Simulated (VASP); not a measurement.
# RbSi4P3 (P4/mmm) in VASP: single point with PBE0

Aim: the single point of RbSi4P3 with PBE0.

All numbers are computed with VASP 6.6.1; they aren't measurements. Logs are shortened: lines on timing, memory, paths and dates and some standing lists are left out, and cuts for length are marked.

## Step 1: The cell of the first run

Symmetry: P4/mmm, No. 123, tetragonal system. The conventional cell has a = 4.150 Å, b = 4.150 Å, c = 10.294 Å, α = 90.00°, β = 90.00°, γ = 90.00°. Within 4.8 Å of Rb (site symmetry 4/mmm) lie 8 P at 3.67 Å and 8 Si at 4.09 Å and 4 Rb at 4.15 Å. Within 3.3 Å of Si (site symmetry 2mm) lie 4 P at 2.46 to 2.63 Å and 5 Si at 2.93 to 3.25 Å. Within 3.3 Å of P (site symmetry 4mm) lie 4 Si at 2.46 Å. P (site symmetry 4/mmm) has 8 Si at 2.63 Å within 3.5 Å.

## Step 2: Single point, PBE0

The input, POSCAR:

```
RbSi4P3
1.0
    4.1501520000      0.0000000000      0.0000000000
    0.0000000000      4.1501520000      0.0000000000
    0.0000000000      0.0000000000     10.2943560000
Rb Si P
1 4 3
Direct
    0.0000000000      0.0000000000      0.5000000000
    0.0000000000      0.5000000000      0.1577300000
    0.5000000000      0.0000000000      0.1577300000
    0.0000000000      0.5000000000      0.8422700000
    0.5000000000      0.0000000000      0.8422700000
    0.5000000000      0.5000000000      0.2864200000
    0.5000000000      0.5000000000      0.7135800000
    0.0000000000      0.0000000000      0.0000000000
```

The input, INCAR.step1:

```
SYSTEM = RbSi4P3
PREC = Accurate
ENCUT = 400
EDIFF = 1E-5
ISMEAR = -1
SIGMA = 0.0618
LREAL = .False.
LASPH = .True.
NELM = 120
ALGO = Normal
ISIF = 2
LWAVE = .True.
GGA = PE
NBANDS = 30
GGA_COMPAT = .False.
```

The input, INCAR.step2:

```
SYSTEM = RbSi4P3
PREC = Accurate
ENCUT = 400
EDIFF = 1E-6
ISMEAR = -1
SIGMA = 0.0618
LREAL = .False.
LASPH = .True.
NELM = 120
ALGO = Normal
ISIF = 2
LWAVE = .False.
LCHARG = .True.
GGA = PE
LHFCALC = .True.
AEXX = 0.25
PRECFOCK = Normal
LELF = .True.
LVHAR = .True.
ISTART = 1
NBANDS = 30
GGA_COMPAT = .False.
```

The input, KPOINTS:

```
regular mesh
0
Gamma
  3 3 1
  0 0 0
```

Potentials or basis: VASP PAW PBE potentials, release 64 (Rb_sv, Si, P).

Launch:

```bash
$ cat potpaw_PBE.64/Rb_sv/POTCAR potpaw_PBE.64/Si/POTCAR potpaw_PBE.64/P/POTCAR > POTCAR
$ cp INCAR.step1 INCAR
$ mpirun -np 1 vasp_std > vasp.out
$ cp INCAR.step2 INCAR
$ mpirun -np 1 vasp_std > vasp.out
```

OUTCAR:

```text
SYSTEM = RbSi4P3
   PREC = Accurate
   ENCUT = 400
   EDIFF = 1E-6
   ISMEAR = -1
   LREAL = .False.
   LASPH = .True.
   NELM = 120
   ISIF = 2
   GGA = PE
   LHFCALC = .True.
   AEXX = 0.25
   PRECFOCK = Normal
   ISTART = 1

 ion  position               nearest neighbor table
   1  0.000  0.000  0.500-   6 3.67   7 3.67   6 3.67   7 3.67   6 3.67   7 3.67   6 3.67   7 3.67
                             4 4.09   5 4.09   3 4.09   5 4.09   2 4.09   3 4.09   2 4.09   4 4.09
   2  0.000  0.500  0.158-   6 2.46   6 2.46   8 2.63   8 2.63   3 2.93   3 2.93   3 2.93   3 2.93
                             1 4.09   1 4.09
   3  0.500  0.000  0.158-   6 2.46   6 2.46   8 2.63   8 2.63   2 2.93   2 2.93   2 2.93   2 2.93
                             1 4.09   1 4.09
   4  0.000  0.500  0.842-   7 2.46   7 2.46   8 2.63   8 2.63   5 2.93   5 2.93   5 2.93   5 2.93
                             1 4.09   1 4.09
   5  0.500  0.000  0.842-   7 2.46   7 2.46   8 2.63   8 2.63   4 2.93   4 2.93   4 2.93   4 2.93
                             1 4.09   1 4.09
   6  0.500  0.500  0.286-   2 2.46   3 2.46   3 2.46   2 2.46   1 3.67   1 3.67   1 3.67   1 3.67

   7  0.500  0.500  0.714-   4 2.46   5 2.46   5 2.46   4 2.46   1 3.67   1 3.67   1 3.67   1 3.67

   8  0.000  0.000  0.000-   2 2.63   3 2.63   4 2.63   5 2.63   2 2.63   4 2.63   3 2.63   5 2.63

  LATTYP: Found a simple tetragonal cell.
 ALAT       =     4.1501520000
 C/A-ratio  =     2.4804768596

  Lattice vectors:

 A1 = (   4.1501520000,   0.0000000000,   0.0000000000)
 A2 = (   0.0000000000,   4.1501520000,   0.0000000000)
 A3 = (   0.0000000000,   0.0000000000,  10.2943560000)

Analysis of symmetry for initial positions (statically):
=====================================================================
 Subroutine PRICEL returns:
 Original cell was already a primitive cell.

 Routine SETGRP: Setting up the symmetry group for a
 simple tetragonal supercell.

 Subroutine GETGRP returns: Found 16 space group operations
 (whereof 16 operations were pure point group operations)
 out of a pool of 16 trial point group operations.

The static configuration has the point symmetry D_4h.

Analysis of symmetry for dynamics (positions and initial velocities):
=====================================================================
 Subroutine PRICEL returns:
 Original cell was already a primitive cell.

 Routine SETGRP: Setting up the symmetry group for a
 simple tetragonal supercell.

 Subroutine GETGRP returns: Found 16 space group operations
 (whereof 16 operations were pure point group operations)
 out of a pool of 16 trial point group operations.

The dynamic configuration has the point symmetry D_4h.

 Subroutine INISYM returns: Found 16 space group operations
 (whereof 16 operations are pure point group operations),
 and found     1 'primitive' translations

----------------------------------------------------------------------------------------

                                     Primitive cell

  volume of cell :     177.3075

  direct lattice vectors                    reciprocal lattice vectors
     4.150152000  0.000000000  0.000000000     0.240955030  0.000000000  0.000000000
     0.000000000  4.150152000  0.000000000     0.000000000  0.240955030  0.000000000
     0.000000000  0.000000000 10.294356000     0.000000000  0.000000000  0.097140608

  length of vectors
     4.150152000  4.150152000 10.294356000     0.240955030  0.240955030  0.097140608

  position of ions in fractional coordinates (direct lattice)
     0.000000000  0.000000000  0.500000000
     0.000000000  0.500000000  0.157730000
     0.500000000  0.000000000  0.157730000
     0.000000000  0.500000000  0.842270000
     0.500000000  0.000000000  0.842270000
     0.500000000  0.500000000  0.286420000
     0.500000000  0.500000000  0.713580000
     0.000000000  0.000000000  0.000000000

  ion indices of the primitive-cell ions
   primitive index   ion index
                 1           1
                 2           2
                 3           3
                 4           4
                 5           5
                 6           6
                 7           7
                 8           8

----------------------------------------------------------------------------------------

 KPOINTS: regular mesh

Automatic generation of k-mesh.
 Grid dimensions read from file:
 generate k-points for:    3    3    1

 Generating k-lattice:

  Cartesian coordinates                     Fractional coordinates (reciprocal lattice)
     0.080318343  0.000000000  0.000000000     0.333333333  0.000000000  0.000000000
     0.000000000  0.080318343  0.000000000     0.000000000  0.333333333  0.000000000
     0.000000000  0.000000000  0.097140608     0.000000000  0.000000000  1.000000000

  Length of vectors
     0.080318343  0.080318343  0.097140608

  Shift w.r.t. Gamma in fractional coordinates (k-lattice)
     0.000000000  0.000000000  0.000000000

 Subroutine IBZKPT returns following result:
 ===========================================

 Found      3 irreducible k-points:

 Following reciprocal coordinates:
            Coordinates               Weight
  0.000000  0.000000  0.000000      1.000000
  0.333333  0.000000  0.000000      4.000000
  0.333333  0.333333  0.000000      4.000000
   k-points           NKPTS =      3   k-points in BZ     NKDIM =      9   number of bands    NBANDS=     30
   number of dos      NEDOS =    301   number of ions     NIONS =      8
   total plane-waves  NPLWV =  54880
   dimension x,y,z NGX =    28 NGY =   28 NGZ =   70
   dimension x,y,z NGXF=    56 NGYF=   56 NGZF=  140
   ions per type =               1   4   3
   NGX,Y,Z   is equivalent  to a cutoff of  11.22, 11.22, 11.30 a.u.
   NGXF,Y,Z  is equivalent  to a cutoff of  22.43, 22.43, 22.61 a.u.
 SYSTEM =  RbSi4P3
   PREC   = accura    normal or accurate (medium, high low for compatibility)
   ISTART =      1    job   : 0-new  1-cont  2-samecut
   ICHARG =      0    charge: 1-file 2-atom 10-const
   ISPIN  =      1    spin polarized calculation?
   LNONCOLLINEAR =      F non collinear calculations
   LSORBIT =      F    spin-orbit coupling
   LASPH  =      T    aspherical Exc in radial PAW
   ENCUT  =  400.0 eV  29.40 Ry    5.42 a.u.   6.77  6.77 16.79*2*pi/ulx,y,z
   NELM   =    120;   NELMIN=  2; NELMDL=  0     # of ELM steps
   EDIFF  = 0.1E-05   stopping-criterion for ELM
   LREAL  =      F    real-space projection
   EDIFFG = 0.1E-04   stopping-criterion for IOM
   NSW    =      0    number of steps for IOM
   IBRION =     -1    ionic relax: 0-MD 1-quasi-New 2-CG
   NFREE  =      0    steps in history (QN), initial steepest desc. (CG)
   ISIF   =      2    stress and relaxation
   ISYM   =      3    0-nonsym 1-usesym 2-fastsym
   POTIM  = 0.5000    time-step for ionic-motion
   TEBEG  =    0.0;   TEEND  =   0.0 temperature during run
   PSTRESS=    0.0 pullay stress
   NELECT =      40.0000    total number of electrons
   NUPDOWN=      -1.0000    fix difference up-down
   EMIN   =  10.00;   EMAX   =-10.00  energy-range for DOS
   EFERMI =   0.00;   METHOD = LEGACY
   ISMEAR =    -1;   SIGMA  =   0.06  broadening in eV -4-tet -1-fermi 0-gaus
   EFERMI_NEDOS =   21; number of points for ismear=-14 and -15
   IALGO  =     38    algorithm
   IMIX   =      1    mixing-type and parameters
     AMIX     =   0.40;   BMIX     =  1.00
     AMIX_MAG =   1.60;   BMIX_MAG =  1.00
  volume/ion in A,a.u.               =      22.16       149.57
  Fermi-wavevector in a.u.,A,eV,Ry     =   0.996596  1.883293 13.513353  0.993203
  Thomas-Fermi vector in A             =   2.128695
   LORBIT       =      0    0 simple, 1 ext, 2 COOP (PROOUT), +10 PAW based schemes
   GGA     = PE    functional components
   LHFCALC =     T    Hartree Fock is set to
   PRECFOCK=normal    Normal, Fast or Accurate (Low or Medium for compatibility)
   ENCUT4O =  -1.0   cutoff for four orbital integrals eV
   NKREDX  =     1    reduce k-point grid by
   NKREDY  =     1    reduce k-point grid by
   NKREDZ  =     1    reduce k-point grid by
   AEXX    =    0.2500 exact exchange contribution
   HFSCREEN=    0.0000 screening length (either q_TF or 0.3 A-1)
   HFSCREENC=   0.0000 screening length for correlation (either q_TF or 0.3 A-1)
   ENCUTFOCK=  -1.0 apply spherical cutoff to Coloumb kernel
   IVDW    =     0    specifies the selected vdW correction
   LEPSILON=     F    determine dielectric tensor
   LRPA    =     F    only Hartree local field effects (RPA)
 non-spin polarized calculation
  energy-cutoff  :      400.00
  volume of cell :      177.31
 maximum number of plane-waves:      3257
 NGX is ok and might be reduce to    28

 number of electron      39.9999997 magnetization

 Free energy of the ion-electron system (eV)
  ---------------------------------------------------
  ext. energy  EPLUGINS =         0.00000000
  ---------------------------------------------------
  free energy    TOTEN  =       -47.06580991 eV

  energy without entropy =      -47.02770907  energy(sigma->0) =      -47.04675949

 E-fermi :   5.7458     XC(G=0):  -7.3374

 val. band max:        5.0763658661   @ k =   0.0000   0.0000   0.0000
 cond. band min:       5.7457939824   @ k =   0.3333   0.3333   0.0000
 fundamental gap:      0.6694281164
 Fermi energy:         5.7457870007

 k-point     1 :       0.0000    0.0000    0.0000
  band No.  band energies     occupation
      1     -25.2879      2.00000
      2     -10.6970      2.00000
      3      -9.6975      2.00000
      4      -8.1154      2.00000
      5      -8.1154      2.00000
      6      -8.0689      2.00000
[... 22 lines left out ...]
     29       9.7794      0.00000
     30      10.0831      0.00000

 k-point     2 :       0.3333    0.0000    0.0000
  band No.  band energies     occupation
      1     -25.2728      2.00000
      2      -9.8825      2.00000
      3      -8.9978      2.00000
      4      -8.5712      2.00000
      5      -8.0882      2.00000
      6      -8.0874      2.00000
[... 22 lines left out ...]
     29       9.3505      0.00000
     30      10.1651      0.00000

 k-point     3 :       0.3333    0.3333    0.0000
  band No.  band energies     occupation
      1     -25.2582      2.00000
      2      -9.1006      2.00000
      3      -8.4038      2.00000
      4      -8.3907      2.00000
      5      -8.3446      2.00000
      6      -8.0108      2.00000
[... 22 lines left out ...]
     29      10.4676      0.00000
     30      10.9332      0.00000

------------------------ aborting loop because EDIFF is reached ----------------------------------------

  FORCE on cell =-STRESS in cart. coord.  units (eV):
  Direction    XX          YY          ZZ          XY          YZ          ZX
  --------------------------------------------------------------------------------------
  -------------------------------------------------------------------------------------
  Total       -7.8394052     -7.8394052     -6.1834991      0.0000000      0.0000000      0.0000000
  in kB      -70.8380353    -70.8380353    -55.8750205      0.0000000      0.0000000      0.0000000
  external PRESSURE =     -65.8503637 kB  Pullay stress =       0.0000000 kB

 VOLUME and BASIS-vectors are now :
 -----------------------------------------------------------------------------
  energy-cutoff  :      400.00
  volume of cell :      177.31
      direct lattice vectors                 reciprocal lattice vectors
     4.150152000  0.000000000  0.000000000     0.240955030  0.000000000  0.000000000
     0.000000000  4.150152000  0.000000000     0.000000000  0.240955030  0.000000000
     0.000000000  0.000000000 10.294356000     0.000000000  0.000000000  0.097140608

 POSITION                                       TOTAL-FORCE (eV/Angst)
 -----------------------------------------------------------------------------------
      0.00000      0.00000      5.14718        -0.000000      0.000000      0.000000
      0.00000      2.07508      1.62373        -0.000000     -0.000000      0.458891
      2.07508      0.00000      1.62373        -0.000000     -0.000000      0.458891
      0.00000      2.07508      8.67063         0.000000      0.000000     -0.458891
      2.07508      0.00000      8.67063         0.000000     -0.000000     -0.458891
      2.07508      2.07508      2.94851         0.000000      0.000000     -1.331428
      2.07508      2.07508      7.34585        -0.000000     -0.000000      1.331428
      0.00000      0.00000      0.00000        -0.000000      0.000000      0.000000
 -----------------------------------------------------------------------------------
    total drift:                                0.000000      0.000000      0.000000

  FREE ENERGIE OF THE ION-ELECTRON SYSTEM (eV)
  ---------------------------------------------------
  free  energy   TOTEN  =       -47.0658099096 eV

  energy  without entropy=      -47.0277090692  energy(sigma->0) =      -47.04675949
```

Wall time 3.6 min (1 thread of Intel Xeon 8481C, shared host); peak memory 0.25 GiB.

What came out:

```yaml
Free_energy: -47.0658 eV
Pressure: -6.6 GPa
Largest_force: 1.331 eV/Å
Band_gap_on_the_k_mesh: zero (bands 20 and 21 overlap by 1.20 eV)
```

Forces in eV/Å, atoms in the order of the input:
```
Rb   0.000  0.000  0.000
Si   0.000  0.000  0.459
Si   0.000  0.000  0.459
Si   0.000  0.000 -0.459
Si   0.000  0.000 -0.459
P    0.000  0.000 -1.331
P    0.000  0.000  1.331
P    0.000  0.000  0.000
```

Caveat: the k points lie up to 0.61 Å⁻¹ apart, too coarse for converged energies and pressures of a metal; the PAW data sets were made with another functional, which shifts forces and pressure a little.

The gap in the log of VASP goes by the Fermi energy; the results here count the filled bands.